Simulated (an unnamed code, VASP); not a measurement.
**Two plane-wave programs on Te**

File INCAR:

```
SYSTEM = Te
ALGO     = Normal         ! electronic algorithm
EDIFF    = 1E-7           ! SCF threshold, eV
ENCUT    = 520            ! plane-wave cutoff, eV
GGA      = CA             ! functional
ISIF     = 2              ! what is computed and relaxed
ISMEAR   = -1             ! smearing method
LASPH    = .TRUE.         ! aspherical terms in the spheres
LCHARG   = .FALSE.        ! write CHGCAR
LREAL    = .FALSE.        ! projectors in reciprocal space
LWAVE    = .FALSE.        ! write WAVECAR
NBANDS   = 9              ! bands
NELM     = 100            ! most SCF steps
PREC     = Accurate       ! precision mode
SIGMA    = 0.1            ! smearing width, eV
```

File KPOINTS:

```
k-points
0
G
  15 15 15
  0 0 0
```

File POSCAR:

```
Te
1.0
   -1.8308023755      1.8308023755      1.8308023755
    1.8308023755     -1.8308023755      1.8308023755
    1.8308023755      1.8308023755     -1.8308023755
Te
1
Direct
    0.0000000000      0.0000000000      0.0000000000
```

Input for the unnamed code:

```yaml
crystal:
  lattice:
    - [-1.8308023755, 1.8308023755, 1.8308023755]
    - [1.8308023755, -1.8308023755, 1.8308023755]
    - [1.8308023755, 1.8308023755, -1.8308023755]
  atoms:
    - { symbol: Te, position: [0.0, 0.0, 0.0] }
kpoints:
  mp_grid: { grid: [15, 15, 15] }
scf:
  occupations: { method: fermi_dirac, width: 0.1 }
hamiltonian:
  xc: lda
  pseudopotentials: { kind: paw }
output:
  forces: true
  stress: true
  eigenvalues: true
  populations: true
```

Change from the starting cell: volume scaled by 0.92, PAW files.

Alike in both runs: task single point; functional LDA; k mesh 15 × 15 × 15; occupations fermi-dirac, width 0.1 eV; no spin polarisation.

|  | VASP | unnamed code |
| --- | --- | --- |
| version | VASP 6.6.1 | unnamed code |
| potentials or method | VASP PAW LDA potentials, release 64 (Te) | PAW with the unnamed code's default frozen-core files, scalar-relativistic |
| plane-wave cutoff (eV) | 520 | 420 |
| valence electrons in the cell | 6 | 16 |

|  | VASP | unnamed code | unnamed code less VASP |
| --- | --- | --- | --- |
| pressure (GPa) | 6.9 | 6.8 | -0.11 |

LDA's correlation is that of Perdew and Zunger in VASP and of Perdew and Wang (1992) in the unnamed code. VASP's potentials hold 6 valence electrons a cell and the unnamed code's 16, so a difference there can come from the potentials and not from the codes.

Spin-orbit coupling is off throughout.

Run times:

|  | unnamed code | VASP |
| --- | --- | --- |
| wall time | 3.2 s | not given |
| run on | 1 thread | 1 core |
| processor | Arm Neoverse V1 | AMD EPYC 7R43 (Zen 3) |
| launch command | `dft run input.yaml --threads 1 --pin off --max-ram 2048MiB --backend cpu --events-out ev --progress --plain --runs-dir out` | `mpirun -np 1 vasp_std > vasp.out` |

Each run was timed once on a shared host, so it is rough. A run may also have computed things that aren't shown. The unnamed code was a development build. These times show the scale of the cost.
